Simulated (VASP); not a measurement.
# NaAu (R-3m) in VASP: single point with PBE

Aim: the single point of NaAu with PBE.

Everything below comes from runs of VASP 6.6.1. Logs are shortened: lines on timing, memory, paths and dates and some standing lists are left out, and cuts for length are marked.

## Step 1: The cell of the first run

The typed cell holds 4 atoms: a = 4.270 Å, b = 4.274 Å, c = 7.396 Å, α = 106.76°, β = 90.00°, γ = 119.97°.

## Step 2: Single point, PBE

INCAR

```
SYSTEM = NaAu
ALGO     = Normal         ! electronic algorithm
EDIFF    = 1E-6           ! SCF threshold, eV
ENCUT    = 500            ! plane-wave cutoff, eV
GGA      = PE             ! functional
GGA_COMPAT= .False.      
ISIF     = 2              ! what is computed and relaxed
ISMEAR   = 0              ! smearing method
LASPH    = .True.         ! aspherical terms in the spheres
LCHARG   = .False.        ! write CHGCAR
LREAL    = .False.        ! projectors in reciprocal space
LWAVE    = .False.        ! write WAVECAR
NBANDS   = 26             ! bands
NELM     = 120            ! most SCF steps
PREC     = Accurate       ! precision mode
SIGMA    = 0.1            ! smearing width, eV
```

KPOINTS

```
k-points
0
Gamma
  4 4 2
  0 0 0
```

POSCAR

```
NaAu
1.0
   -2.1350307349      3.6979817085      0.0000000000
    2.1350307349     -1.2326605695     -3.4915403007
   -6.4050922046     -3.6979817085      0.0000000000
Na Au
2 2
Direct
    0.2500000000      0.5000000000      0.7500000000
    0.7500000000      0.5000000000      0.2500000000
    0.5000000000      0.0000000000      0.5000000000
    0.0000000000      0.0000000000      0.0000000000
```

Potentials or basis: VASP PAW PBE potentials, release 64 (Na_pv, Au).

Started as:

```console
cat potpaw_PBE.64/Na_pv/POTCAR potpaw_PBE.64/Au/POTCAR > POTCAR
mpirun -np 1 vasp_std > vasp.out
```

OUTCAR:

```text
SYSTEM = NaAu
   EDIFF = 1E-6
   ENCUT = 500
   GGA = PE
   ISIF = 2
   ISMEAR = 0
   LASPH = .True.
   LREAL = .False.
   NELM = 120
   PREC = Accurate

 ion  position               nearest neighbor table
   1  0.250  0.500  0.750-   4 3.02   3 3.02   4 3.02   3 3.02   4 3.02   3 3.02
   2  0.750  0.500  0.250-   3 3.02   4 3.02   4 3.02   3 3.02   3 3.02   4 3.02
   3  0.500  0.000  0.500-   1 3.02   2 3.02   2 3.02   1 3.02   1 3.02   2 3.02
   4  0.000  0.000  0.000-   2 3.02   1 3.02   2 3.02   1 3.02   2 3.02   1 3.02

  LATTYP: Found a base centered monoclinic cell.
 ALAT       =     7.4054860073
 B/A-ratio  =     0.5766078642
 C/A-ratio  =     0.9987141168
 COS(beta)  =    -0.3329047056

  Lattice vectors:

 A1 = (  -0.0000000000,   2.4653211390,  -3.4915403007)
 A2 = (   2.1350307349,  -1.2326605695,  -3.4915403007)
 A3 = (  -6.4050922046,  -3.6979817085,   0.0000000000)

Analysis of symmetry for initial positions (statically):
=====================================================================
 Subroutine PRICEL returns following result:

  LATTYP: Found a trigonal (rhomboedric) cell.
 ALAT       =     4.2741855353
 COS(alpha) =     0.5009644120

  Lattice vectors:

 A1 = (   2.1350307349,  -1.2326605695,  -3.4915403007)
 A2 = (  -2.1350307348,  -1.2326605695,  -3.4915403007)
 A3 = (   0.0000000000,   2.4653211390,  -3.4915403007)

   2 primitive cells build up your supercell.

 Routine SETGRP: Setting up the symmetry group for a
 base centered monoclinic supercell.

 Subroutine GETGRP returns: Found  4 space group operations
 (whereof  4 operations were pure point group operations)
 out of a pool of  4 trial point group operations.

The static configuration has the point symmetry C_2h.

Analysis of symmetry for dynamics (positions and initial velocities):
=====================================================================
 Subroutine PRICEL returns following result:

  LATTYP: Found a trigonal (rhomboedric) cell.
 ALAT       =     4.2741855353
 COS(alpha) =     0.5009644120

  Lattice vectors:

 A1 = (   2.1350307349,  -1.2326605695,  -3.4915403007)
 A2 = (  -2.1350307348,  -1.2326605695,  -3.4915403007)
 A3 = (   0.0000000000,   2.4653211390,  -3.4915403007)

   2 primitive cells build up your supercell.

 Routine SETGRP: Setting up the symmetry group for a
 base centered monoclinic supercell.

 Subroutine GETGRP returns: Found  4 space group operations
 (whereof  4 operations were pure point group operations)
 out of a pool of  4 trial point group operations.

The dynamic configuration has the point symmetry C_2h.

 Subroutine INISYM returns: Found  4 space group operations
 (whereof  4 operations are pure point group operations),
 and found     2 'primitive' translations

----------------------------------------------------------------------------------------

                                     Primitive cell

  volume of cell :      55.1335

  direct lattice vectors                    reciprocal lattice vectors
     2.135030735 -1.232660569 -3.491540301     0.234188666 -0.135208889 -0.095468849
    -2.135030735 -1.232660569 -3.491540301    -0.234188666 -0.135208889 -0.095468849
     0.000000000  2.465321139 -3.491540301     0.000000000  0.270417779 -0.095468849

  length of vectors
     4.274185535  4.274185535  4.274185535     0.286775306  0.286775306  0.286775306

  position of ions in fractional coordinates (direct lattice)
     0.500000000  0.500000000  0.500000000
     0.000000000  0.000000000  0.000000000

  ion indices of the primitive-cell ions
   primitive index   ion index
                 1           1
                 2           3

----------------------------------------------------------------------------------------

 KPOINTS: k-points

Automatic generation of k-mesh.
 Grid dimensions read from file:
 generate k-points for:    4    4    2

 Generating k-lattice:

  Cartesian coordinates                     Fractional coordinates (reciprocal lattice)
    -0.029273583  0.050703334 -0.035800818     0.250000000  0.000000000  0.000000000
     0.000000000  0.000000000 -0.071601637     0.000000000  0.250000000  0.000000000
    -0.058547167 -0.033802222 -0.023867212     0.000000000  0.000000000  0.500000000

  Length of vectors
     0.068625573  0.071601637  0.071693827

  Shift w.r.t. Gamma in fractional coordinates (k-lattice)
     0.000000000  0.000000000  0.000000000

 Subroutine IBZKPT returns following result:
 ===========================================

 Found     14 irreducible k-points:

 Following reciprocal coordinates:
            Coordinates               Weight
  0.000000  0.000000  0.000000      1.000000
  0.250000  0.000000  0.000000      4.000000
  0.500000  0.000000  0.000000      2.000000
  0.000000  0.250000  0.000000      2.000000
  0.250000  0.250000  0.000000      4.000000
  0.500000  0.250000  0.000000      2.000000
  0.000000  0.500000  0.000000      1.000000
  0.000000 -0.000000  0.500000      1.000000
  0.250000  0.000000  0.500000      4.000000
  0.500000 -0.000000  0.500000      2.000000
  0.000000  0.250000  0.500000      2.000000
  0.250000  0.250000  0.500000      4.000000
  0.500000  0.250000  0.500000      2.000000
  0.000000  0.500000  0.500000      1.000000
   k-points           NKPTS =     14   k-points in BZ     NKDIM =     14   number of bands    NBANDS=     26
   number of dos      NEDOS =    301   number of ions     NIONS =      4
   total plane-waves  NPLWV =  55296
   dimension x,y,z NGX =    32 NGY =   32 NGZ =   54
   dimension x,y,z NGXF=    64 NGYF=   64 NGZF=  108
   ions per type =               2   2
   NGX,Y,Z   is equivalent  to a cutoff of  12.46, 12.45, 12.14 a.u.
   NGXF,Y,Z  is equivalent  to a cutoff of  24.92, 24.89, 24.28 a.u.
 SYSTEM =  NaAu
   PREC   = accura    normal or accurate (medium, high low for compatibility)
   ISTART =      0    job   : 0-new  1-cont  2-samecut
   ICHARG =      2    charge: 1-file 2-atom 10-const
   ISPIN  =      1    spin polarized calculation?
   LNONCOLLINEAR =      F non collinear calculations
   LSORBIT =      F    spin-orbit coupling
   LASPH  =      T    aspherical Exc in radial PAW
   ENCUT  =  500.0 eV  36.75 Ry    6.06 a.u.   7.79  7.79 13.48*2*pi/ulx,y,z
   NELM   =    120;   NELMIN=  2; NELMDL= -5     # of ELM steps
   EDIFF  = 0.1E-05   stopping-criterion for ELM
   LREAL  =      F    real-space projection
   EDIFFG = 0.1E-04   stopping-criterion for IOM
   NSW    =      0    number of steps for IOM
   IBRION =     -1    ionic relax: 0-MD 1-quasi-New 2-CG
   NFREE  =      0    steps in history (QN), initial steepest desc. (CG)
   ISIF   =      2    stress and relaxation
   ISYM   =      2    0-nonsym 1-usesym 2-fastsym
   POTIM  = 0.5000    time-step for ionic-motion
   TEBEG  =    0.0;   TEEND  =   0.0 temperature during run
   PSTRESS=    0.0 pullay stress
   NELECT =      36.0000    total number of electrons
   NUPDOWN=      -1.0000    fix difference up-down
   EMIN   =  10.00;   EMAX   =-10.00  energy-range for DOS
   EFERMI =   0.00;   METHOD = LEGACY
   ISMEAR =     0;   SIGMA  =   0.10  broadening in eV -4-tet -1-fermi 0-gaus
   EFERMI_NEDOS =   21; number of points for ismear=-14 and -15
   IALGO  =     38    algorithm
   IMIX   =      4    mixing-type and parameters
     AMIX     =   0.40;   BMIX     =  1.00
     AMIX_MAG =   1.60;   BMIX_MAG =  1.00
  volume/ion in A,a.u.               =      27.57       186.03
  Fermi-wavevector in a.u.,A,eV,Ry     =   1.127268  2.130227 17.289361  1.270732
  Thomas-Fermi vector in A             =   2.263953
   LORBIT       =      0    0 simple, 1 ext, 2 COOP (PROOUT), +10 PAW based schemes
   GGA     = PE    functional components
   LHFCALC =     F    Hartree Fock is set to
   AEXX    =    0.0000 exact exchange contribution
   IVDW    =     0    specifies the selected vdW correction
   LEPSILON=     F    determine dielectric tensor
   LRPA    =     F    only Hartree local field effects (RPA)
 non-spin polarized calculation
 Gauss-broadening in eV      SIGMA  =   0.10
  energy-cutoff  :      500.00
  volume of cell :      110.27
 maximum number of plane-waves:      2815
 NGX is ok and might be reduce to    32

 number of electron      36.0000022 magnetization

 Free energy of the ion-electron system (eV)
  ---------------------------------------------------
  ext. energy  EPLUGINS =         0.00000000
  ---------------------------------------------------
  free energy    TOTEN  =        -9.59892640 eV

  energy without entropy =       -9.59892640  energy(sigma->0) =       -9.59892640

 E-fermi :   1.3815     XC(G=0):  -8.3962

 val. band max:        0.8753910202   @ k =   0.0000   0.5000   0.0000
 cond. band min:       1.9800160131   @ k =   0.0000   0.5000   0.0000
 fundamental gap:      1.1046249928
 Fermi energy:         1.3814857271

 k-point     1 :       0.0000    0.0000    0.0000
  band No.  band energies     occupation
      1     -21.8118      2.00000
      2     -21.8040      2.00000
      3     -21.8040      2.00000
      4     -21.8016      2.00000
      5     -21.8015      2.00000
      6     -21.8012      2.00000
[... 18 lines left out ...]
     25      11.2380      0.00000
     26      11.7806      0.00000

 k-point     2 :       0.2500    0.0000    0.0000
  band No.  band energies     occupation
      1     -21.8095      2.00000
      2     -21.8065      2.00000
      3     -21.8060      2.00000
      4     -21.8045      2.00000
      5     -21.8028      2.00000
      6     -21.8025      2.00000
[... 18 lines left out ...]
     25      10.2170      0.00000
     26      11.0077      0.00000

 k-point     3 :       0.5000    0.0000    0.0000
  band No.  band energies     occupation
      1     -21.8098      2.00000
      2     -21.8098      2.00000
      3     -21.8055      2.00000
      4     -21.8055      2.00000
      5     -21.8045      2.00000
      6     -21.8045      2.00000
[... 282 lines left out ...]
 k-point    13 :       0.5000    0.2500    0.5000
  band No.  band energies     occupation
      1     -21.8098      2.00000
      2     -21.8098      2.00000
      3     -21.8058      2.00000
      4     -21.8058      2.00000
      5     -21.8042      2.00000
      6     -21.8042      2.00000
[... 18 lines left out ...]
     25       9.9647      0.00000
     26       9.9647      0.00000

 k-point    14 :       0.0000    0.5000    0.5000
  band No.  band energies     occupation
      1     -21.8098      2.00000
      2     -21.8098      2.00000
      3     -21.8055      2.00000
      4     -21.8055      2.00000
      5     -21.8045      2.00000
      6     -21.8045      2.00000
[... 18 lines left out ...]
     25       9.9665      0.00000
     26       9.9665      0.00000

------------------------ aborting loop because EDIFF is reached ----------------------------------------

  FORCE on cell =-STRESS in cart. coord.  units (eV):
  Direction    XX          YY          ZZ          XY          YZ          ZX
  --------------------------------------------------------------------------------------
  -------------------------------------------------------------------------------------
  Total        0.1369073      0.1214272      0.0271870      0.0134061     -0.0227458     -0.0393969
  in kB        1.9892580      1.7643335      0.3950262      0.1947903     -0.3304951     -0.5724351
  external PRESSURE =       1.3828725 kB  Pullay stress =       0.0000000 kB

 VOLUME and BASIS-vectors are now :
 -----------------------------------------------------------------------------
  energy-cutoff  :      500.00
  volume of cell :      110.27
      direct lattice vectors                 reciprocal lattice vectors
    -2.135030735  3.697981708  0.000000000    -0.117094333  0.202813334 -0.143203273
     2.135030735 -1.232660569 -3.491540301     0.000000000  0.000000000 -0.286406547
    -6.405092205 -3.697981708  0.000000000    -0.117094333 -0.067604445 -0.047734424

 POSITION                                       TOTAL-FORCE (eV/Angst)
 -----------------------------------------------------------------------------------
     -4.27006     -2.46532     -1.74577        -0.000000     -0.000000     -0.000000
     -2.13503      1.23266     -1.74577         0.000000      0.000000     -0.000000
     -4.27006      0.00000      0.00000         0.000000      0.000000      0.000000
      0.00000      0.00000      0.00000         0.000000     -0.000000     -0.000000
 -----------------------------------------------------------------------------------
    total drift:                                0.000000     -0.000000     -0.000000

  FREE ENERGIE OF THE ION-ELECTRON SYSTEM (eV)
  ---------------------------------------------------
  free  energy   TOTEN  =        -9.5989263972 eV

  energy  without entropy=       -9.5989263972  energy(sigma->0) =       -9.59892640
```

Run time: 25 s. Hardware: 1 thread of Intel Xeon 8481C, shared host; peak memory 0.23 GiB.

Results:

```
Free energy            : -9.5989 eV
Pressure               : 0.1 GPa
Band gap on the k mesh : 1.10 eV
```

Levels at points of the mesh, in eV from the valence-band top:
| k point | band 14 | band 15 | band 16 | band 17 | band 18 | band 19 | band 20 | band 21 | band 22 | band 23 |
| --- | --- | --- | --- | --- | --- | --- | --- | --- | --- | --- |
| (0.00, 0.00, 0.00) | -1.78 | -1.77 | -1.51 | -1.51 | -0.53 | 1.11 | 7.52 | 7.53 | 8.90 | 8.92 |
| (0.50, 0.00, 0.00) | -1.72 | -1.49 | -1.49 | -0.61 | -0.61 | 2.43 | 2.43 | 4.79 | 4.79 | 6.22 |
| (0.00, 0.50, 0.00) | -1.51 | -1.44 | -1.43 | -0.54 | 0.00 | 1.10 | 1.81 | 5.33 | 5.35 | 7.54 |
| (0.00, 0.00, 0.50) | -1.80 | -1.67 | -1.67 | -1.67 | -1.67 | 4.62 | 4.62 | 8.14 | 8.14 | 8.15 |
| (0.50, 0.00, 0.50) | -1.51 | -1.44 | -1.44 | -0.53 | 0.00 | 1.11 | 1.81 | 5.33 | 5.35 | 7.52 |
| (0.00, 0.50, 0.50) | -1.72 | -1.49 | -1.49 | -0.62 | -0.62 | 2.42 | 2.42 | 4.79 | 4.79 | 6.23 |

Caveat: the k points lie up to 0.45 Å⁻¹ apart; spin-orbit coupling is left out, which moves the levels of the heavy elements. A k mesh can miss the band edges.
